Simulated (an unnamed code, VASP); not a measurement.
**One calculation of CoSn2, two programs**

The input INCAR:

```
SYSTEM = CoSn2
PREC = Accurate ; ENCUT = 600
EDIFF = 1E-6 ; ISMEAR = 0
SIGMA = 0.1 ; LREAL = .FALSE.
LASPH = .TRUE. ; NELM = 100
ALGO = Fast ; ISIF = 3
LWAVE = .FALSE. ; LCHARG = .FALSE.
GGA = PS ; IBRION = 2
NSW = 100 ; EDIFFG = -0.005
```

Contents of KPOINTS:

```
Automatic mesh
0
G
  8 8 8
  0 0 0
```

The input POSCAR:

```
CoSn2
1.0
   -3.1825000000      3.1825000000      2.7285000000
    3.1825000000     -3.1825000000      2.7285000000
    3.1825000000      3.1825000000     -2.7285000000
Co Sn
2 4
Direct
    0.2500000000      0.2500000000      0.0000000000
    0.7500000000      0.7500000000      0.0000000000
    0.6580000000      0.1580000000      0.8160000000
    0.1580000000      0.3420000000      0.5000000000
    0.3420000000      0.8420000000      0.1840000000
    0.8420000000      0.6580000000      0.5000000000
```

Input for the unnamed code:

```yaml
crystal:
  lattice:
    - [-3.1825, 3.1825, 2.7285]
    - [3.1825, -3.1825, 2.7285]
    - [3.1825, 3.1825, -2.7285]
  atoms:
    - { symbol: Co, position: [0.25, 0.25, 0.0] }
    - { symbol: Co, position: [0.75, 0.75, 0.0] }
    - { symbol: Sn, position: [0.658, 0.158, 0.816] }
    - { symbol: Sn, position: [0.158, 0.342, 0.5] }
    - { symbol: Sn, position: [0.342, 0.842, 0.184] }
    - { symbol: Sn, position: [0.842, 0.658, 0.5] }
basis:
  ecutwfc: 420
kpoints:
  mp_grid: { grid: [8, 8, 8] }
hamiltonian:
  xc: pbesol
scf:
  occupations: { method: gaussian, width: 0.1 }
output:
  forces: true
  stress: true
  eigenvalues: true
  write_density: true
  write_potential: true
  elf: true
  volumetric_format: npy
relax:
  adjacent_minimum: "off"
  f_tol: 0.005
  max_steps: 80
  cell: { stress_tol: 0.05 }
```

Alike in both runs: task relaxation of cell and atoms; functional PBEsol; k mesh 8 × 8 × 8; occupations gaussian, width 0.1 eV; no spin polarisation.

|  | VASP | unnamed code |
| --- | --- | --- |
| version | VASP 6.6.1 | unnamed code |
| potentials or method | VASP PAW PBE potentials, release 64 (Co, Sn_d) | scalar-relativistic, plane waves, PAW |
| plane-wave cutoff (eV) | 600 | 420 |
| valence electrons in the cell | 74 | 90 |

|  | VASP | unnamed code | unnamed code less VASP |
| --- | --- | --- | --- |
| gap on the k mesh at the Fermi level, each at its own relaxed structure (eV) | none | none | - |
| relaxed volume (Å³/atom) | 17.73 | 17.74 | +0.004 |
| relaxed length of the cell vector where the two differ most in proportion (Å) | 5.196 | 5.196 | +0.0005 |

VASP's potentials were made for PBE, not for PBEsol. A gap of «none» marks a metal or a gap that the smearing closes. VASP's potentials hold 74 valence electrons a cell and the unnamed code's 90, so a difference there can come from the potentials and not from the codes.

Run times:

- unnamed code: 70 s of wall time on 1 thread of an Intel Xeon 6975P-C (Granite Rapids), started by `dft run input.yaml --threads 1 --pin off --max-ram 2560MiB --backend cpu --events-out ev --progress --plain --runs-dir out`.

Each time is that of a single run on a host shared with other jobs, which can slow it. The unnamed code's time covers its whole relaxation, of 6 steps. The unnamed code was a development build.
